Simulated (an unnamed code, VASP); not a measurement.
AgCl: VASP beside the unnamed code

```
Ag Cl
1.0
     0.00000    2.68996    2.77315
     2.77315    0.00000    2.77315
     2.77315    2.68996    0.00000
Ag Cl
1 1
Cartesian
  2.7731 2.6900 2.7731
  0.0000 0.0000 0.0000
```

Change from the starting cell: strain -0.0300 x Voigt [0, 1, 0, 0, 0, 0], atoms carried along.

Alike in both runs: task single point; functional r2SCAN; k mesh 8 × 8 × 8; occupations gaussian, width 0.05 eV; no spin polarisation.

|  | VASP | unnamed code |
| --- | --- | --- |
| version | VASP 6.6.1 | unnamed code |
| potentials or method | VASP PAW PBE potentials, release 64 (Ag, Cl) | scalar-relativistic, plane waves, PAW |
| plane-wave cutoff (eV) | 520 | 500 |
| valence electrons in the cell | 18 | 26 |

|  | VASP | unnamed code | unnamed code less VASP |
| --- | --- | --- | --- |
| gap on the k mesh at the Fermi level (eV) | 1.33 | 1.38 | +0.053 |
| least direct gap on the mesh (eV) | 3.81 | 3.85 | +0.045 |
| pressure (GPa) | 1.7 | 1.7 | +0.07 |
| traceless stress, the component that is largest in VASP (GPa) | 0.80 | 0.81 | +0.015 |

VASP's potentials were made for PBE, not for r2SCAN. VASP's potentials hold 18 valence electrons a cell and the unnamed code's 26, so a difference there can come from the potentials and not from the codes.

Time and hardware:

- unnamed code: 5 s of wall time on 1 thread of a virtual AMD Turin (Zen 5), started by `dft run input.yaml --threads 1 --pin off --max-ram 2560MiB --backend cpu --events-out ev --progress --plain --runs-dir out`.

Each time is that of a single run on a host shared with other jobs, which can slow it. A time includes anything else that the run computed. The unnamed code was a development build. These times show the scale of the cost.
